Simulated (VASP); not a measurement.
# ZrTeSe in VASP: notebook

The runs below take ZrTeSe through single point, with PBE, r2SCAN.

Program: VASP 6.6.1. These are calculated values, not measurements. Logs are shortened: lines on timing, memory, paths and dates and some standing lists are left out, and cuts for length are marked.

## Step 1: The cell of the first run

The cell holds a slab with vacuum, 3 atoms: a = 3.922 Å, b = 3.922 Å, c = 31.086 Å, α = 90.00°, β = 90.00°, γ = 120.00°.

## Step 2: Single point, PBE

The input, INCAR:

```
SYSTEM = ZrTeSe
  PREC = Accurate
  ENCUT = 520
  EDIFF = 1E-6
  ISMEAR = -1
  SIGMA = 0.02
  LREAL = .False.
  LASPH = .True.
  NELM = 80
  ALGO = Normal
  ISIF = 2
  LWAVE = .False.
  LCHARG = .False.
  LDIPOL = .True.
  IDIPOL = 3
  DIPOL = 0.5 0.5 0.290
  GGA = PE
  NBANDS = 19
```

The input, KPOINTS:

```
Automatic mesh
0
Gamma
  12 12 1
  0 0 0
```

The input, POSCAR:

```
ZrTeSe
1.0
    3.9220392083      0.0000000000      0.0000000000
   -1.9610196042      3.3965855890      0.0000000000
    0.0000000000      0.0000000000     31.0863133048
Zr Se Te
1 1 1
Direct
    0.0000000000      0.0000000000      0.2937718984
    0.3333333333      0.6666666667      0.3404669886
    0.6666666667      0.3333333333      0.2343105527
```

Potentials or basis: VASP PAW PBE potentials, release 64 (Zr_sv, Se, Te).

On the command line:

```console
cat potpaw_PBE.64/Zr_sv/POTCAR potpaw_PBE.64/Se/POTCAR potpaw_PBE.64/Te/POTCAR > POTCAR
mpirun -np 1 vasp_std > vasp.out
```

OUTCAR:

```text
SYSTEM = ZrTeSe
   PREC = Accurate
   ENCUT = 520
   EDIFF = 1E-6
   ISMEAR = -1
   LREAL = .False.
   LASPH = .True.
   NELM = 80
   ISIF = 2
   GGA = PE

 ion  position               nearest neighbor table
   1  0.000  0.000  0.294-   2 2.69   2 2.69   2 2.69   3 2.92   3 2.92   3 2.92
   2  0.333  0.667  0.340-   1 2.69   1 2.69   1 2.69
   3  0.667  0.333  0.234-   1 2.92   1 2.92   1 2.92

  LATTYP: Found a hexagonal cell.
 ALAT       =     3.9220392083
 C/A-ratio  =     7.9260587806

  Lattice vectors:

 A1 = (   3.9220392083,   0.0000000000,   0.0000000000)
 A2 = (  -1.9610196042,   3.3965855890,   0.0000000000)
 A3 = (   0.0000000000,   0.0000000000,  31.0863133048)

Analysis of symmetry for initial positions (statically):
=====================================================================
 Subroutine PRICEL returns:
 Original cell was already a primitive cell.

 Routine SETGRP: Setting up the symmetry group for a
 hexagonal supercell.

 Subroutine GETGRP returns: Found  6 space group operations
 (whereof  6 operations were pure point group operations)
 out of a pool of 24 trial point group operations.

The static configuration has the point symmetry C_3v.

Analysis of symmetry for dynamics (positions and initial velocities):
=====================================================================
 Subroutine PRICEL returns:
 Original cell was already a primitive cell.

 Routine SETGRP: Setting up the symmetry group for a
 hexagonal supercell.

 Subroutine GETGRP returns: Found  6 space group operations
 (whereof  6 operations were pure point group operations)
 out of a pool of 24 trial point group operations.

The dynamic configuration has the point symmetry C_3v.

 Subroutine INISYM returns: Found  6 space group operations
 (whereof  6 operations are pure point group operations),
 and found     1 'primitive' translations

----------------------------------------------------------------------------------------

                                     Primitive cell

  volume of cell :     414.1176

  direct lattice vectors                    reciprocal lattice vectors
     3.922039208  0.000000000  0.000000000     0.254969404  0.147206654  0.000000000
    -1.961019604  3.396585589  0.000000000     0.000000000  0.294413308  0.000000000
     0.000000000  0.000000000 31.086313305     0.000000000  0.000000000  0.032168498

  length of vectors
     3.922039208  3.922039208 31.086313305     0.294413308  0.294413308  0.032168498

  position of ions in fractional coordinates (direct lattice)
     0.000000000  0.000000000  0.293771898
     0.333333333  0.666666667  0.340466989
     0.666666667  0.333333333  0.234310553

  ion indices of the primitive-cell ions
   primitive index   ion index
                 1           1
                 2           2
                 3           3

----------------------------------------------------------------------------------------

 KPOINTS: Automatic mesh

Automatic generation of k-mesh.
 Grid dimensions read from file:
 generate k-points for:   12   12    1

 Generating k-lattice:

  Cartesian coordinates                     Fractional coordinates (reciprocal lattice)
     0.021247450  0.012267221  0.000000000     0.083333333  0.000000000  0.000000000
     0.000000000  0.024534442  0.000000000     0.000000000  0.083333333  0.000000000
     0.000000000  0.000000000  0.032168498     0.000000000  0.000000000  1.000000000

  Length of vectors
     0.024534442  0.024534442  0.032168498

  Shift w.r.t. Gamma in fractional coordinates (k-lattice)
     0.000000000  0.000000000  0.000000000

 Subroutine IBZKPT returns following result:
 ===========================================

 Found     19 irreducible k-points:

 Following reciprocal coordinates:
            Coordinates               Weight
  0.000000  0.000000  0.000000      1.000000
  0.083333  0.000000  0.000000      6.000000
  0.166667 -0.000000  0.000000      6.000000
  0.250000 -0.000000  0.000000      6.000000
  0.333333  0.000000  0.000000      6.000000
  0.416667 -0.000000  0.000000      6.000000
[... 11 lines left out ...]
  0.333333  0.250000  0.000000     12.000000
  0.333333  0.333333  0.000000      2.000000
   k-points           NKPTS =     19   k-points in BZ     NKDIM =     19   number of bands    NBANDS=     19
   number of dos      NEDOS =    301   number of ions     NIONS =      3
   total plane-waves  NPLWV = 216000
   dimension x,y,z NGX =    30 NGY =   30 NGZ =  240
   dimension x,y,z NGXF=    60 NGYF=   60 NGZF=  480
   ions per type =               1   1   1
   NGX,Y,Z   is equivalent  to a cutoff of  12.72, 12.72, 12.83 a.u.
   NGXF,Y,Z  is equivalent  to a cutoff of  25.43, 25.43, 25.67 a.u.
 SYSTEM =  ZrTeSe
   PREC   = accura    normal or accurate (medium, high low for compatibility)
   ISTART =      0    job   : 0-new  1-cont  2-samecut
   ICHARG =      2    charge: 1-file 2-atom 10-const
   ISPIN  =      1    spin polarized calculation?
   LNONCOLLINEAR =      F non collinear calculations
   LSORBIT =      F    spin-orbit coupling
   LASPH  =      T    aspherical Exc in radial PAW
   ENCUT  =  520.0 eV  38.22 Ry    6.18 a.u.   7.29  7.29 57.80*2*pi/ulx,y,z
   NELM   =     80;   NELMIN=  2; NELMDL= -5     # of ELM steps
   EDIFF  = 0.1E-05   stopping-criterion for ELM
   LREAL  =      F    real-space projection
   EDIFFG = 0.1E-04   stopping-criterion for IOM
   NSW    =      0    number of steps for IOM
   IBRION =     -1    ionic relax: 0-MD 1-quasi-New 2-CG
   NFREE  =      0    steps in history (QN), initial steepest desc. (CG)
   ISIF   =      2    stress and relaxation
   ISYM   =      2    0-nonsym 1-usesym 2-fastsym
   POTIM  = 0.5000    time-step for ionic-motion
   TEBEG  =    0.0;   TEEND  =   0.0 temperature during run
   PSTRESS=    0.0 pullay stress
   NELECT =      24.0000    total number of electrons
   NUPDOWN=      -1.0000    fix difference up-down
   EMIN   =  10.00;   EMAX   =-10.00  energy-range for DOS
   EFERMI =   0.00;   METHOD = LEGACY
   ISMEAR =    -1;   SIGMA  =   0.02  broadening in eV -4-tet -1-fermi 0-gaus
   EFERMI_NEDOS =   21; number of points for ismear=-14 and -15
   IALGO  =     38    algorithm
   IMIX   =      4    mixing-type and parameters
     AMIX     =   0.40;   BMIX     =  1.00
     AMIX_MAG =   1.60;   BMIX_MAG =  1.00
  volume/ion in A,a.u.               =     138.04       931.53
  Fermi-wavevector in a.u.,A,eV,Ry     =   0.633535  1.197208  5.460926  0.401367
  Thomas-Fermi vector in A             =   1.697224
   LORBIT       =      0    0 simple, 1 ext, 2 COOP (PROOUT), +10 PAW based schemes
   GGA     = PE    functional components
   LHFCALC =     F    Hartree Fock is set to
   AEXX    =    0.0000 exact exchange contribution
   IVDW    =     0    specifies the selected vdW correction
   LEPSILON=     F    determine dielectric tensor
   LRPA    =     F    only Hartree local field effects (RPA)
 non-spin polarized calculation
  energy-cutoff  :      520.00
  volume of cell :      414.12
 maximum number of plane-waves:     11221
 NGX is ok and might be reduce to    30
   NGX = 15   NGY = 15   NGZ =115

 dipolmoment           0.000000      0.000000      0.000019 electrons x Angstroem

 number of electron      23.9999999 magnetization

 dipolmoment           0.000000      0.000000     -0.000982 electrons x Angstroem

 Free energy of the ion-electron system (eV)
  ---------------------------------------------------
  ext. energy  EPLUGINS =         0.00000000
  ---------------------------------------------------
  free energy    TOTEN  =       -18.52124787 eV

  energy without entropy =      -18.51990763  energy(sigma->0) =      -18.52057775

 E-fermi :  -2.6949     XC(G=0):  -2.3093

 val. band max:       -3.0108183479   @ k =   0.0833   0.0000   0.0000
 cond. band min:      -2.6835949138   @ k =   0.5000  -0.0000   0.0000
 fundamental gap:      0.3272234341
 Fermi energy:        -2.6949366722

 k-point     1 :       0.0000    0.0000    0.0000
  band No.  band energies     occupation
      1     -52.6306      2.00000
      2     -30.6486      2.00000
      3     -30.5932      2.00000
      4     -30.5932      2.00000
      5     -15.9224      2.00000
      6     -13.8898      2.00000
[... 11 lines left out ...]
     18       1.1669      0.00000
     19       1.7892      0.00000

 k-point     2 :       0.0833    0.0000    0.0000
  band No.  band energies     occupation
      1     -52.6300      2.00000
      2     -30.6467      2.00000
      3     -30.6018      2.00000
      4     -30.5951      2.00000
      5     -15.8853      2.00000
      6     -13.8549      2.00000
[... 11 lines left out ...]
     18       1.3091      0.00000
     19       1.9064      0.00000

 k-point     3 :       0.1667   -0.0000    0.0000
  band No.  band energies     occupation
      1     -52.6286      2.00000
      2     -30.6420      2.00000
      3     -30.6247      2.00000
      4     -30.6002      2.00000
      5     -15.7855      2.00000
      6     -13.7509      2.00000
[... 11 lines left out ...]
     18       1.8141      0.00000
     19       2.2172      0.00000

 k-point     4 :       0.2500   -0.0000    0.0000
  band No.  band energies     occupation
      1     -52.6267      2.00000
      2     -30.6585      2.00000
      3     -30.6327      2.00000
      4     -30.6072      2.00000
      5     -15.6542      2.00000
      6     -13.5830      2.00000
[... 297 lines left out ...]
     18       3.1113      0.00000
     19       3.4372      0.00000

 k-point    18 :       0.3333    0.2500    0.0000
  band No.  band energies     occupation
      1     -52.6222      2.00000
      2     -30.6977      2.00000
      3     -30.6588      2.00000
      4     -30.6158      2.00000
      5     -15.3681      2.00000
      6     -13.0341      2.00000
[... 11 lines left out ...]
     18       2.9828      0.00000
     19       3.6761      0.00000

 k-point    19 :       0.3333    0.3333    0.0000
  band No.  band energies     occupation
      1     -52.6220      2.00000
      2     -30.6865      2.00000
      3     -30.6751      2.00000
      4     -30.6149      2.00000
      5     -15.3524      2.00000
      6     -12.9979      2.00000
[... 11 lines left out ...]
     18       3.0380      0.00000
     19       3.9931      0.00000

------------------------ aborting loop because EDIFF is reached ----------------------------------------

 vacuum level on the upper side and lower side of the slab       (xc-potential included)        -0.013         0.000

  FORCE on cell =-STRESS in cart. coord.  units (eV):
  Direction    XX          YY          ZZ          XY          YZ          ZX
  --------------------------------------------------------------------------------------
  -------------------------------------------------------------------------------------
  Total       -0.1223706     -0.1223706      0.5670369      0.0000000      0.0000000     -0.0000000
  in kB       -0.4734388     -0.4734388      2.1938058      0.0000000      0.0000000     -0.0000000
  external PRESSURE =       0.4156427 kB  Pullay stress =       0.0000000 kB

 VOLUME and BASIS-vectors are now :
 -----------------------------------------------------------------------------
  energy-cutoff  :      520.00
  volume of cell :      414.12
      direct lattice vectors                 reciprocal lattice vectors
     3.922039208  0.000000000  0.000000000     0.254969404  0.147206654  0.000000000
    -1.961019604  3.396585589  0.000000000     0.000000000  0.294413308  0.000000000
     0.000000000  0.000000000 31.086313305     0.000000000  0.000000000  0.032168498

 POSITION                                       TOTAL-FORCE (eV/Angst)
 -----------------------------------------------------------------------------------
      0.00000      0.00000      9.13229        -0.000000      0.000000      0.093554
     -0.00000      2.26439     10.58386         0.000000      0.000000      0.123288
      1.96102      1.13220      7.28385        -0.000000      0.000000     -0.216842
 -----------------------------------------------------------------------------------
    total drift:                                0.000000     -0.000000     -0.000302

  FREE ENERGIE OF THE ION-ELECTRON SYSTEM (eV)
  ---------------------------------------------------
  free  energy   TOTEN  =       -18.5212478670 eV

  energy  without entropy=      -18.5199076297  energy(sigma->0) =      -18.52057775

 vacuum level on the upper side and lower side of the slab         2.148         2.161
```

Run time: 4.2 min. Hardware: 1 thread of Intel Xeon Platinum 8259CL at 2.50GHz (Skylake/Cascade Lake), shared host; peak memory 0.6 GiB.

What came out:

```yaml
Free_energy: -18.5212 eV
Largest_force: 0.217 eV/Å
Band_gap_on_the_k_mesh: zero (bands 12 and 13 overlap by 0.02 eV)
```

Forces in eV/Å, atoms in the order of the input:
```
Zr   0.000  0.000  0.094
Se   0.000  0.000  0.123
Te   0.000  0.000 -0.217
```

Levels at points of the mesh, in eV from the Fermi level:
```tsv
k point	band 9	band 10	band 11	band 12	band 13	band 14	band 15	band 16
(0.00, 0.00, 0.00)	-2.99	-1.59	0.04	0.04	0.51	0.51	1.13	3.67
(0.50, 0.00, 0.00)	-2.92	-2.88	-1.89	-1.20	0.01	1.83	2.11	3.92
```

Caveat: spin-orbit coupling is left out, which moves the levels of the heavy elements.

## Step 3: Single point, r2SCAN

POSCAR is that of step 2.

The input, INCAR.step1:

```
SYSTEM = ZrTeSe
  ALGO = Normal
  DIPOL = 0.5 0.5 0.290
  EDIFF = 1E-4
  ENCUT = 520
  GGA = PE
  IDIPOL = 3
  ISMEAR = -1
  LASPH = .True.
  LCHARG = .False.
  LDIPOL = .True.
  LREAL = .False.
  LWAVE = .True.
  NBANDS = 19
  NELM = 100
  PREC = Accurate
  SIGMA = 0.02
```

The input, INCAR.step2:

```
SYSTEM = ZrTeSe
  ALGO = Normal
  DIPOL = 0.5 0.5 0.290
  EDIFF = 1E-6
  ENCUT = 520
  IDIPOL = 3
  ISIF = 2
  ISMEAR = -1
  ISTART = 1
  LASPH = .True.
  LCHARG = .True.
  LDIPOL = .True.
  LELF = .True.
  LMIXTAU = .True.
  LREAL = .False.
  LVACPOTAV = .True.
  LVHAR = .True.
  LWAVE = .False.
  METAGGA = R2SCAN
  NBANDS = 19
  NELM = 100
  PREC = Accurate
  SIGMA = 0.02
```

The input, KPOINTS:

```
k-points
0
Gamma
  12 12 1
  0 0 0
```

Potentials or basis: VASP PAW PBE potentials, release 64 (Zr_sv, Se, Te).

On the command line:

```console
cat potpaw_PBE.64/Zr_sv/POTCAR potpaw_PBE.64/Se/POTCAR potpaw_PBE.64/Te/POTCAR > POTCAR
cp INCAR.step1 INCAR
mpirun -np 1 vasp_std > vasp.out
cp INCAR.step2 INCAR
mpirun -np 1 vasp_std > vasp.out
```

It took 21 min on 1 thread of Intel Xeon Platinum 8259CL at 2.50GHz (Skylake/Cascade Lake), shared host; peak memory 0.67 GiB.

It converged, with:

| Property | Result |
| --- | --- |
| Free energy | -66.3774 eV |
| Largest force | 0.015 eV/Å |
| Band gap on the k mesh | 0.21 eV (least direct gap 0.70 eV) |
| Ionisation potential of the upper face | 5.07 eV |

Forces on the atoms (eV/Å):
```
Zr   0.000  0.000  0.010
Se   0.000  0.000  0.005
Te   0.000  0.000 -0.015
```

Levels at points of the mesh, in eV from the valence-band top:
```
           k point  band 8  band 9  band 10  band 11  band 12  band 13  band 14  band 15  band 16  band 17
(0.00, 0.00, 0.00)   -3.19   -3.19    -1.66     0.00     0.00     0.70     0.70     1.39     4.08     4.08
(0.50, 0.00, 0.00)   -3.78   -3.13    -3.01    -1.99    -1.28     0.21     2.07     2.39     4.13     4.35
```

Caveat: semilocal functionals underestimate gaps, and a narrow one can read as zero; the PAW data sets were made with another functional, which shifts forces and pressure a little; spin-orbit coupling is left out, which moves the levels of the heavy elements.

The gap in the log of VASP goes by the Fermi energy; the results here count the filled bands.